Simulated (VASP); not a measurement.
# Al2Cu (I4/mmm) in VASP: relaxation of shape and atoms at fixed volume with r2SCAN

Aim: the relaxation of shape and atoms at fixed volume of Al2Cu with r2SCAN.

Everything below comes from runs of VASP 6.6.1. Logs are shortened: lines on timing, memory, paths and dates and some standing lists are left out, and cuts for length are marked.

## Step 1: The cell of the first run

The structure is tetragonal, space group I4/mmm (No. 139). The conventional cell has a = 3.112 Å, b = 3.112 Å, c = 4.370 Å, α = 90.00°, β = 90.00°, γ = 90.00°. Within 2.5 Å of Al (site symmetry -4m2) lie 4 Cu at 1.90 Å and 6 Al at 2.18 to 2.20 Å. Cu (site symmetry 4/mmm) has 8 Al at 1.90 Å within 2.5 Å.

## Step 2: Relaxation of shape and atoms at fixed volume, r2SCAN

POSCAR

```
Al2Cu
1.0
   -1.5558667772      1.5558667772      2.1848202248
    1.5558667772     -1.5558667772      2.1848202248
    1.5558667772      1.5558667772     -2.1848202248
Al Cu
2 1
Direct
    0.7500000000      0.2500000000      0.5000000000
    0.2500000000      0.7500000000      0.5000000000
    0.5000000000      0.5000000000      0.0000000000
```

INCAR.step1

```
SYSTEM = Al2Cu
PREC = Accurate ; ENCUT = 660
ISMEAR = -1 ; SIGMA = 0.05
LREAL = .False. ; LASPH = .True.
NELM = 120 ; GGA = PE
ALGO = Normal ; EDIFF = 1E-5
LWAVE = .True. ; LCHARG = .False.
GGA_COMPAT = .False. ; IBRION = 2
ISIF = 3 ; EDIFFG = -0.005
NELMIN = 4 ; NSW = 100
```

INCAR.step2

```
SYSTEM = Al2Cu
PREC = Accurate ; ENCUT = 660
EDIFF = 1E-7 ; ISMEAR = -1
SIGMA = 0.05 ; LREAL = .False.
LASPH = .True. ; NELM = 120
ALGO = Normal ; ISIF = 4
LWAVE = .False. ; LCHARG = .False.
METAGGA = R2SCAN ; LMIXTAU = .True.
IBRION = 2 ; NSW = 50
EDIFFG = -0.01 ; ISTART = 1
GGA_COMPAT = .False. ; NELMIN = 4
```

KPOINTS

```
Automatic mesh
0
Gamma
  13 13 13
  0 0 0
```

Potentials or basis: VASP PAW PBE potentials, release 64 (Al, Cu).

The run is started by

```console
cat potpaw_PBE.64/Al/POTCAR potpaw_PBE.64/Cu/POTCAR > POTCAR
cp INCAR.step1 INCAR
mpirun -np 1 vasp_std > vasp.out
cp INCAR.step2 INCAR
mpirun -np 1 vasp_std > vasp.out
```

OUTCAR:

```text
SYSTEM = Al2Cu
   PREC = Accurate
   ENCUT = 660
   EDIFF = 1E-7
   ISMEAR = -1
   LREAL = .False.
   LASPH = .True.
   NELM = 120
   ISIF = 4
   METAGGA = R2SCAN
   IBRION = 2
   NSW = 50
   EDIFFG = -0.01
   ISTART = 1
   NELMIN = 4

 ion  position               nearest neighbor table
   1  0.750  0.250  0.500-   3 1.90   3 1.90   3 1.90   3 1.90   2 2.18   2 2.18   2 2.20   2 2.20
                             2 2.20   2 2.20
   2  0.250  0.750  0.500-   3 1.90   3 1.90   3 1.90   3 1.90   1 2.18   1 2.18   1 2.20   1 2.20
                             1 2.20   1 2.20
   3  0.500  0.500  0.000-   2 1.90   1 1.90   1 1.90   2 1.90   1 1.90   2 1.90   2 1.90   1 1.90

  LATTYP: Found a body centered tetragonal cell.
 ALAT       =     3.1117335544
 C/A-ratio  =     1.4042463383

  Lattice vectors:

 A1 = (  -1.5558667772,   1.5558667772,   2.1848202248)
 A2 = (   1.5558667772,  -1.5558667772,   2.1848202248)
 A3 = (   1.5558667772,   1.5558667772,  -2.1848202248)

Analysis of symmetry for initial positions (statically):
=====================================================================
 Subroutine PRICEL returns:
 Original cell was already a primitive cell.

 Routine SETGRP: Setting up the symmetry group for a
 body centered tetragonal supercell.

 Subroutine GETGRP returns: Found 16 space group operations
 (whereof 16 operations were pure point group operations)
 out of a pool of 16 trial point group operations.

The static configuration has the point symmetry D_4h.

Analysis of symmetry for dynamics (positions and initial velocities):
=====================================================================
 Subroutine PRICEL returns:
 Original cell was already a primitive cell.

 Routine SETGRP: Setting up the symmetry group for a
 body centered tetragonal supercell.

 Subroutine GETGRP returns: Found 16 space group operations
 (whereof 16 operations were pure point group operations)
 out of a pool of 16 trial point group operations.

The dynamic configuration has the point symmetry D_4h.

 Subroutine INISYM returns: Found 16 space group operations
 (whereof 16 operations are pure point group operations),
 and found     1 'primitive' translations

----------------------------------------------------------------------------------------

[... 161 lines left out ...]
     1.555866777 -1.555866777  2.184820225     0.321364276  0.000000000  0.228851781
     1.555866777  1.555866777 -2.184820225     0.321364276  0.321364276  0.000000000

 POSITION                                       TOTAL-FORCE (eV/Angst)
 -----------------------------------------------------------------------------------
      0.00000      1.55587      1.09241         0.000000      0.000000     -0.000000
      1.55587      0.00000      1.09241        -0.000000     -0.000000     -0.000000
      0.00000      0.00000      2.18482         0.000000      0.000000      0.000000
 -----------------------------------------------------------------------------------
    total drift:                               -0.000000     -0.000000      0.000000

  FREE ENERGIE OF THE ION-ELECTRON SYSTEM (eV)
  ---------------------------------------------------
  free  energy   TOTEN  =        -6.7343604701 eV

  energy  without entropy=       -6.7292759766  energy(sigma->0) =       -6.73181822

--------------------------------------- Ionic step        2  -------------------------------------------

 number of electron      16.9999996 magnetization

 Free energy of the ion-electron system (eV)
  ---------------------------------------------------
  ext. energy  EPLUGINS =         0.00000000
  ---------------------------------------------------
  free energy    TOTEN  =        -6.73536166 eV

  energy without entropy =       -6.73039730  energy(sigma->0) =       -6.73287948

 E-fermi :  19.2454     XC(G=0): -15.4451

 val. band max:       19.2320509471   @ k =  -0.1538   0.0769   0.0000
 cond. band min:      19.3165540236   @ k =  -0.3846   0.1538   0.0000
 fundamental gap:      0.0845030765
 Fermi energy:        19.2453902873

 k-point     1 :       0.0000    0.0000    0.0000
  band No.  band energies     occupation
      1       1.6520      2.00000
      2       9.2512      2.00000
      3       9.2512      2.00000
      4       9.2512      2.00000
      5      10.0678      2.00000
      6      10.0684      2.00000
      7      21.7128      0.00000
      8      21.7128      0.00000
      9      21.7141      0.00000
     10      26.3490      0.00000
     11      26.3502      0.00000
     12      26.3502      0.00000
[... 331 lines left out ...]
 k-point    24 :       0.4615    0.1538    0.0000
  band No.  band energies     occupation
      1       6.9444      2.00000
      2       7.8311      2.00000
      3       9.1863      2.00000
      4       9.5090      2.00000
      5      10.4380      2.00000
      6      10.8380      2.00000
      7      11.1326      2.00000
      8      17.7287      2.00000
      9      18.8266      1.99954
     10      23.1273      0.00000
     11      25.8052      0.00000
     12      29.4029      0.00000

 [... further k-points ...]

------------------------ aborting loop because EDIFF is reached ----------------------------------------

  FORCE on cell =-STRESS in cart. coord.  units (eV):
  Direction    XX          YY          ZZ          XY          YZ          ZX
  --------------------------------------------------------------------------------------
  -------------------------------------------------------------------------------------
  Total       58.4617248     58.4617248     58.4676695      0.0000000     -0.0000000      0.0000000
  in kB     4427.5318403   4427.5318403   4427.9820551      0.0000000     -0.0000000      0.0000000
  external PRESSURE =    4427.6819119 kB  Pullay stress =       0.0000000 kB

 VOLUME and BASIS-vectors are now :
 -----------------------------------------------------------------------------
  energy-cutoff  :      660.00
  volume of cell :       21.16
      direct lattice vectors                 reciprocal lattice vectors
    -1.552253252  1.552253252  2.195004250     0.000000000  0.322112387  0.227789992
     1.552253252 -1.552253252  2.195004250     0.322112387  0.000000000  0.227789992
     1.552253252  1.552253252 -2.195004250     0.322112387  0.322112387  0.000000000

 POSITION                                       TOTAL-FORCE (eV/Angst)
 -----------------------------------------------------------------------------------
     -0.00000      1.55225      1.09750        -0.000000      0.000000      0.000000
      1.55225     -0.00000      1.09750         0.000000     -0.000000     -0.000000
      0.00000      0.00000      2.19500        -0.000000      0.000000      0.000000
 -----------------------------------------------------------------------------------
    total drift:                               -0.000000     -0.000000      0.000000

  FREE ENERGIE OF THE ION-ELECTRON SYSTEM (eV)
  ---------------------------------------------------
  free  energy   TOTEN  =        -6.7353616623 eV

  energy  without entropy=       -6.7303972987  energy(sigma->0) =       -6.73287948

 reached required accuracy - stopping structural energy minimisation
```

OSZICAR.step1:

```text
N       E                     dE             d eps       ncg     rms          rms(c)
DAV:   1     0.109429436655E+03    0.10943E+03   -0.92241E+03  4784   0.244E+03
DAV:   2     0.892338867644E+01   -0.10051E+03   -0.94888E+02  4828   0.338E+02
[... 257 lines left out ...]
  29 F= -.11727809E+02 E0= -.11724558E+02  d E =-.151483E-05
       N       E                     dE             d eps       ncg     rms          rms(c)
DAV:   1    -0.117278107260E+02   -0.21223E-05   -0.13390E-05  2480   0.115E-01    0.947E-03
DAV:   2    -0.117278107122E+02    0.13766E-07   -0.15764E-05  2496   0.166E-01    0.717E-03
DAV:   3    -0.117278095334E+02    0.11788E-05   -0.46864E-06  2352   0.902E-02    0.143E-03
DAV:   4    -0.117278095514E+02   -0.17978E-07   -0.14307E-07  2352   0.539E-03
  30 F= -.11727810E+02 E0= -.11724559E+02  d E =-.234377E-05
```

Wall time 47 min (1 thread of Oxide Virtual Turin-like, shared host); peak memory 0.21 GiB.

Results:

```yaml
Free_energy: -6.7354 eV
Energy_gained_by_relaxing: 0.3 meV/atom
Ionic_steps: 2
Pressure_after_relaxing: 442.8 GPa
Band_gap_on_the_k_mesh: zero (an odd number of electrons rules out a gap without spin polarisation)
```

The path:
```
step  energy change (eV)  largest force (eV/Å)  pressure (GPa)  volume (Å³)
   1              0.0000                0.0000          442.79        21.16
   2             -0.0010                0.0000          442.77        21.16
```

Final structure:
```
Al Cu
1.0
    -1.55225    1.55225    2.19500
     1.55225   -1.55225    2.19500
     1.55225    1.55225   -2.19500
Al Cu
2 1
Direct
  0.75000 0.25000 0.50000
  0.25000 0.75000 0.50000
  0.50000 0.50000 0.00000
```

Caveat: the PAW data sets were made with another functional, which shifts forces and pressure a little.

The gap in the log of VASP goes by the Fermi energy; the results here count the filled bands.